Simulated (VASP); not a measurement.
# KF (Fm-3m) in VASP: a series of runs

The runs below take KF through single point, relaxation of cell and atoms, with PBEsol.

All numbers are computed with VASP 6.6.1; they aren't measurements. Logs are shortened: lines on timing, memory, paths and dates and some standing lists are left out, and cuts for length are marked.

### 1 The cell of the first run

The structure is cubic, space group Fm-3m (No. 225). Conventional cell: a = 5.307 Å, b = 5.307 Å, c = 5.307 Å, α = 90.00°, β = 90.00°, γ = 90.00°. K (site symmetry m-3m) has 6 F at 2.65 Å within 3.5 Å. Within 3.5 Å of F (site symmetry m-3m) lie 6 K at 2.65 Å.

### 2 Single point, PBEsol

INCAR reads:

```
PREC     = Accurate       # precision mode
ENCUT    = 520            # plane-wave cutoff, eV
EDIFF    = 1E-6           # SCF threshold, eV
ISMEAR   = 0              # smearing method
SIGMA    = 0.02           # smearing width, eV
LREAL    = False          # projectors in reciprocal space
LASPH    = True           # aspherical terms in the spheres
NELM     = 60             # most SCF steps
ALGO     = Normal         # electronic algorithm
ISIF     = 2              # what is computed and relaxed
LWAVE    = False          # write WAVECAR
LCHARG   = False          # write CHGCAR
GGA      = PS             # functional
NBANDS   = 15             # bands
```

KPOINTS reads:

```
Automatic mesh
0
Gamma
  8 8 8
```

POSCAR reads:

```
KF
1.0
    0.0000000000      2.6534191728      2.6534191728
    2.6534191728      0.0000000000      2.6534191728
    2.6534191728      2.6534191728      0.0000000000
K F
1 1
Direct
    0.0000000000      0.0000000000      0.0000000000
    0.5000000000      0.5000000000      0.5000000000
```

Potentials or basis: VASP PAW PBE potentials, release 64 (K_sv, F).

Run with:

```console
$ cat potpaw_PBE.64/K_sv/POTCAR potpaw_PBE.64/F/POTCAR > POTCAR
$ mpirun -np 1 vasp_std > vasp.out
```

OUTCAR:

```text
PREC = Accurate
   ENCUT = 520
   EDIFF = 1E-6
   ISMEAR = 0
   LREAL = False
   LASPH = True
   NELM = 60
   ISIF = 2
   GGA = PS

 ion  position               nearest neighbor table
   1  0.000  0.000  0.000-   2 2.65   2 2.65   2 2.65   2 2.65   2 2.65   2 2.65
   2  0.500  0.500  0.500-   1 2.65   1 2.65   1 2.65   1 2.65   1 2.65   1 2.65

  LATTYP: Found a face centered cubic cell.
 ALAT       =     5.3068383456

  Lattice vectors:

 A1 = (   0.0000000000,   2.6534191728,   2.6534191728)
 A2 = (   2.6534191728,   0.0000000000,   2.6534191728)
 A3 = (   2.6534191728,   2.6534191728,   0.0000000000)

Analysis of symmetry for initial positions (statically):
=====================================================================
 Subroutine PRICEL returns:
 Original cell was already a primitive cell.

 Routine SETGRP: Setting up the symmetry group for a
 face centered cubic supercell.

 Subroutine GETGRP returns: Found 48 space group operations
 (whereof 48 operations were pure point group operations)
 out of a pool of 48 trial point group operations.

The static configuration has the point symmetry O_h .

Analysis of symmetry for dynamics (positions and initial velocities):
=====================================================================
 Subroutine PRICEL returns:
 Original cell was already a primitive cell.

 Routine SETGRP: Setting up the symmetry group for a
 face centered cubic supercell.

 Subroutine GETGRP returns: Found 48 space group operations
 (whereof 48 operations were pure point group operations)
 out of a pool of 48 trial point group operations.

The dynamic configuration has the point symmetry O_h .

 Subroutine INISYM returns: Found 48 space group operations
 (whereof 48 operations are pure point group operations),
 and found     1 'primitive' translations

----------------------------------------------------------------------------------------

                                     Primitive cell

  volume of cell :      37.3635

  direct lattice vectors                    reciprocal lattice vectors
     0.000000000  2.653419173  2.653419173    -0.188436115  0.188436115  0.188436115
     2.653419173  0.000000000  2.653419173     0.188436115 -0.188436115  0.188436115
     2.653419173  2.653419173  0.000000000     0.188436115  0.188436115 -0.188436115

  length of vectors
     3.752501381  3.752501381  3.752501381     0.326380925  0.326380925  0.326380925

  position of ions in fractional coordinates (direct lattice)
     0.000000000  0.000000000  0.000000000
     0.500000000  0.500000000  0.500000000

  ion indices of the primitive-cell ions
   primitive index   ion index
                 1           1
                 2           2

----------------------------------------------------------------------------------------

 KPOINTS: Automatic mesh

Automatic generation of k-mesh.
 Grid dimensions read from file:
 generate k-points for:    8    8    8

 Generating k-lattice:

  Cartesian coordinates                     Fractional coordinates (reciprocal lattice)
    -0.023554514  0.023554514  0.023554514     0.125000000  0.000000000  0.000000000
     0.023554514 -0.023554514  0.023554514     0.000000000  0.125000000  0.000000000
     0.023554514  0.023554514 -0.023554514     0.000000000  0.000000000  0.125000000

  Length of vectors
     0.040797616  0.040797616  0.040797616

  Shift w.r.t. Gamma in fractional coordinates (k-lattice)
     0.000000000  0.000000000  0.000000000

 Subroutine IBZKPT returns following result:
 ===========================================

 Found     29 irreducible k-points:

 Following reciprocal coordinates:
            Coordinates               Weight
  0.000000  0.000000  0.000000      1.000000
  0.125000  0.000000  0.000000      8.000000
  0.250000  0.000000  0.000000      8.000000
  0.375000  0.000000  0.000000      8.000000
  0.500000  0.000000  0.000000      4.000000
  0.125000  0.125000  0.000000      6.000000
[... 16 lines left out ...]
  0.500000  0.250000  0.125000     48.000000
 -0.375000  0.250000  0.125000     24.000000
 [... further k-points ...]
   k-points           NKPTS =     29   k-points in BZ     NKDIM =     29   number of bands    NBANDS=     15
   number of dos      NEDOS =    301   number of ions     NIONS =      2
   total plane-waves  NPLWV =  21952
   dimension x,y,z NGX =    28 NGY =   28 NGZ =   28
   dimension x,y,z NGXF=    56 NGYF=   56 NGZF=   56
   ions per type =               1   1
   NGX,Y,Z   is equivalent  to a cutoff of  12.40, 12.40, 12.40 a.u.
   NGXF,Y,Z  is equivalent  to a cutoff of  24.81, 24.81, 24.81 a.u.
 SYSTEM =  unknown system
   PREC   = accura    normal or accurate (medium, high low for compatibility)
   ISTART =      0    job   : 0-new  1-cont  2-samecut
   ICHARG =      2    charge: 1-file 2-atom 10-const
   ISPIN  =      1    spin polarized calculation?
   LNONCOLLINEAR =      F non collinear calculations
   LSORBIT =      F    spin-orbit coupling
   LASPH  =      T    aspherical Exc in radial PAW
   ENCUT  =  520.0 eV  38.22 Ry    6.18 a.u.   6.98  6.98  6.98*2*pi/ulx,y,z
   NELM   =     60;   NELMIN=  2; NELMDL= -5     # of ELM steps
   EDIFF  = 0.1E-05   stopping-criterion for ELM
   LREAL  =      F    real-space projection
[... 7 lines left out ...]
   TEBEG  =    0.0;   TEEND  =   0.0 temperature during run
   PSTRESS=    0.0 pullay stress
   NELECT =      16.0000    total number of electrons
   NUPDOWN=      -1.0000    fix difference up-down
   EMIN   =  10.00;   EMAX   =-10.00  energy-range for DOS
   EFERMI =   0.00;   METHOD = LEGACY
   ISMEAR =     0;   SIGMA  =   0.02  broadening in eV -4-tet -1-fermi 0-gaus
   EFERMI_NEDOS =   21; number of points for ismear=-14 and -15
   IALGO  =     38    algorithm
   IMIX   =      4    mixing-type and parameters
     AMIX     =   0.40;   BMIX     =  1.00
     AMIX_MAG =   1.60;   BMIX_MAG =  1.00
  volume/ion in A,a.u.               =      18.68       126.07
  Fermi-wavevector in a.u.,A,eV,Ry     =   1.233954  2.331835 20.716808  1.522642
  Thomas-Fermi vector in A             =   2.368664
   LORBIT       =      0    0 simple, 1 ext, 2 COOP (PROOUT), +10 PAW based schemes
   GGA     = PS    functional components
   LHFCALC =     F    Hartree Fock is set to
   AEXX    =    0.0000 exact exchange contribution
   IVDW    =     0    specifies the selected vdW correction
   LEPSILON=     F    determine dielectric tensor
   LRPA    =     F    only Hartree local field effects (RPA)
 non-spin polarized calculation
 Gauss-broadening in eV      SIGMA  =   0.02
  energy-cutoff  :      520.00
  volume of cell :       37.36
 maximum number of plane-waves:      1036
   NGX = 13   NGY = 13   NGZ = 13

 number of electron      16.0000012 magnetization

 Free energy of the ion-electron system (eV)
  ---------------------------------------------------
  ext. energy  EPLUGINS =         0.00000000
  ---------------------------------------------------
  free energy    TOTEN  =        -8.52005650 eV

  energy without entropy =       -8.52005650  energy(sigma->0) =       -8.52005650

 E-fermi :  -2.6860     XC(G=0):  -8.7096

 val. band max:       -2.8533577816   @ k =   0.0000   0.0000   0.0000
 cond. band min:       3.2804908597   @ k =   0.0000   0.0000   0.0000
 fundamental gap:      6.1338486412
 Fermi energy:        -2.6859780100

 k-point     1 :       0.0000    0.0000    0.0000
  band No.  band energies     occupation
      1     -28.7609      2.00000
      2     -21.3926      2.00000
      3     -12.0563      2.00000
      4     -12.0563      2.00000
      5     -12.0563      2.00000
      6      -2.8534      2.00000
      7      -2.8534      2.00000
      8      -2.8534      2.00000
      9       3.2805      0.00000
     10       7.8360      0.00000
     11       7.8360      0.00000
     12       7.8360      0.00000
     13       9.5395      0.00000
     14       9.5395      0.00000
     15      13.9932      0.00000

 k-point     2 :       0.1250    0.0000    0.0000
  band No.  band energies     occupation
      1     -28.7452      2.00000
      2     -21.4078      2.00000
      3     -12.1000      2.00000
      4     -12.0621      2.00000
      5     -12.0621      2.00000
      6      -3.0023      2.00000
      7      -2.9102      2.00000
      8      -2.9102      2.00000
      9       3.7253      0.00000
     10       7.5724      0.00000
     11       8.0534      0.00000
     12       8.0534      0.00000
     13       9.6925      0.00000
     14       9.6925      0.00000
     15      14.7813      0.00000

 k-point     3 :       0.2500    0.0000    0.0000
  band No.  band energies     occupation
      1     -28.7071      2.00000
      2     -21.4439      2.00000
      3     -12.2045      2.00000
      4     -12.0757      2.00000
      5     -12.0757      2.00000
      6      -3.3166      2.00000
      7      -3.0441      2.00000
      8      -3.0441      2.00000
      9       4.8259      0.00000
     10       7.2164      0.00000
     11       8.5935      0.00000
     12       8.5935      0.00000
     13      10.1645      0.00000
     14      10.1645      0.00000
     15      15.9052      0.00000
[... 343 lines left out ...]
 k-point    23 :       0.5000    0.2500    0.1250
  band No.  band energies     occupation
      1     -28.6513      2.00000
      2     -21.4641      2.00000
      3     -12.3564      2.00000
      4     -12.2760      2.00000
      5     -12.1258      2.00000
      6      -3.4446      2.00000
      7      -3.1712      2.00000
      8      -3.0162      2.00000
      9       6.3540      0.00000
     10       6.7765      0.00000
     11       8.9593      0.00000
     12       9.8001      0.00000
     13      10.7582      0.00000
     14      11.7581      0.00000
     15      13.5093      0.00000

 k-point    24 :      -0.3750    0.2500    0.1250
  band No.  band energies     occupation
      1     -28.6390      2.00000
      2     -21.4703      2.00000
      3     -12.4048      2.00000
      4     -12.2945      2.00000
      5     -12.1338      2.00000
      6      -3.4515      2.00000
      7      -3.1474      2.00000
      8      -3.1189      2.00000
      9       6.5267      0.00000
     10       7.2245      0.00000
     11       8.8943      0.00000
     12       9.9594      0.00000
     13      11.2566      0.00000
     14      12.3174      0.00000
     15      12.5761      0.00000

 [... further k-points ...]

------------------------ aborting loop because EDIFF is reached ----------------------------------------

  FORCE on cell =-STRESS in cart. coord.  units (eV):
  Direction    XX          YY          ZZ          XY          YZ          ZX
  --------------------------------------------------------------------------------------
  -------------------------------------------------------------------------------------
  Total        0.0123204      0.0123204      0.0123204      0.0000000     -0.0000000      0.0000000
  in kB        0.5283095      0.5283095      0.5283095      0.0000000     -0.0000000      0.0000000
  external PRESSURE =       0.5283095 kB  Pullay stress =       0.0000000 kB

 VOLUME and BASIS-vectors are now :
 -----------------------------------------------------------------------------
  energy-cutoff  :      520.00
  volume of cell :       37.36
      direct lattice vectors                 reciprocal lattice vectors
     0.000000000  2.653419173  2.653419173    -0.188436115  0.188436115  0.188436115
     2.653419173  0.000000000  2.653419173     0.188436115 -0.188436115  0.188436115
     2.653419173  2.653419173  0.000000000     0.188436115  0.188436115 -0.188436115

 POSITION                                       TOTAL-FORCE (eV/Angst)
 -----------------------------------------------------------------------------------
      0.00000      0.00000      0.00000         0.000000     -0.000000      0.000000
      2.65342      2.65342      2.65342        -0.000000      0.000000     -0.000000
 -----------------------------------------------------------------------------------
    total drift:                                0.000000      0.000000      0.000000

  FREE ENERGIE OF THE ION-ELECTRON SYSTEM (eV)
  ---------------------------------------------------
  free  energy   TOTEN  =        -8.5200565018 eV

  energy  without entropy=       -8.5200565018  energy(sigma->0) =       -8.52005650
```

Wall time 30 s (1 thread of Intel Xeon Platinum 8259CL at 2.50GHz (Skylake/Cascade Lake), shared host); peak memory 0.16 GiB.

What came out:

| Item | Value |
| --- | --- |
| Free energy | -8.5201 eV |
| Pressure | 0.1 GPa |
| Band gap on the k mesh | 6.13 eV |

Levels at points of the mesh, in eV from the valence-band top:
| k point | band 6 | band 7 | band 8 | band 9 | band 10 | band 11 |
| --- | --- | --- | --- | --- | --- | --- |
| (0.00, 0.00, 0.00) | 0.00 | 0.00 | 0.00 | 6.13 | 10.69 | 10.69 |
| (0.50, 0.00, 0.00) | -0.84 | -0.37 | -0.37 | 9.06 | 10.61 | 12.15 |
| (0.50, 0.50, 0.00) | -0.20 | -0.05 | -0.05 | 8.11 | 10.35 | 11.82 |

Caveat: the PAW data sets were made with another functional, which shifts forces and pressure a little.

### 3 Relaxation of cell and atoms, PBEsol

This run uses another cell than the first one, of 24.97 Å³/atom.

INCAR reads:

```
ALGO = Normal
EDIFF = 1E-7
EDIFFG = -0.01
ENCUT = 600
GGA = PS
IBRION = 2
ISIF = 3
ISMEAR = 0
LASPH = True
LCHARG = False
LREAL = False
LWAVE = False
NELM = 60
NSW = 80
PREC = Accurate
SIGMA = 0.02
```

KPOINTS reads:

```
k-points
0
Gamma
  8 8 8
```

POSCAR reads:

```
KF
1.0
    0.0000000000      2.9229769595      2.9229769595
    2.9229769595      0.0000000000      2.9229769595
    2.9229769595      2.9229769595      0.0000000000
K F
1 1
Direct
    0.0000000000      0.0000000000      0.0000000000
    0.5000000000      0.5000000000      0.5000000000
```

Potentials or basis: VASP PAW PBE potentials, release 64 (K_sv, F).

Run with:

```console
$ cat potpaw_PBE.64/K_sv/POTCAR potpaw_PBE.64/F/POTCAR > POTCAR
$ mpirun -np 1 vasp_std > vasp.out
```

Run time: 2.6 min. Hardware: 1 thread of Intel Xeon Platinum 8259CL at 2.50GHz (Skylake/Cascade Lake), shared host; peak memory 0.22 GiB.

The run converged. Its results:

* Free energy: -8.5383 eV
* Relaxed volume: 18.73 Å³/atom
* Relaxed cell: a = 3.756 Å, b = 3.756 Å, c = 3.756 Å, α = 60.00°, β = 60.00°, γ = 60.00°
* Space group after relaxing (to 0.1 Å): Fm-3m (No. 225)
* Energy gained by relaxing: 126.0 meV/atom
* Ionic steps: 5
* Pressure after relaxing: 0.0 GPa
* Band gap on the k mesh: 6.13 eV

Step by step:
| step | energy change (eV) | largest force (eV/Å) | pressure (GPa) | volume (Å³) |
| --- | --- | --- | --- | --- |
| 1 | 0.0000 | 0.0000 | -4.82 | 49.95 |
| 2 | -0.1451 | 0.0000 | -3.92 | 44.72 |
| 3 | -0.2455 | 0.0000 | -1.27 | 38.99 |
| 4 | -0.2512 | 0.0000 | 0.52 | 36.87 |
| 5 | -0.2520 | 0.0000 | -0.04 | 37.46 |

Final structure:
```
K F
1.0
     0.00000    2.65563    2.65563
     2.65563    0.00000    2.65563
     2.65563    2.65563    0.00000
K F
1 1
Direct
  0.00000 0.00000 0.00000
  0.50000 0.50000 0.50000
```

Levels at points of the mesh, in eV from the valence-band top:
```csv
k point,band 4,band 5,band 6,band 7,band 8,band 9,band 10,band 11,band 12
"(0.00, 0.00, 0.00)",-9.21,-9.21,0.00,0.00,0.00,6.13,10.69,10.69,10.69
"(0.50, 0.00, 0.00)",-9.25,-9.25,-0.83,-0.37,-0.37,9.05,10.60,12.14,12.14
"(0.50, 0.50, 0.00)",-9.44,-9.44,-0.20,-0.05,-0.05,8.11,10.34,11.81,13.70
```

Caveat: the volume moved by over 15 % at a fixed basis, so the end points are rough; the PAW data sets were made with another functional, which shifts forces and pressure a little. A k mesh can miss the band edges.
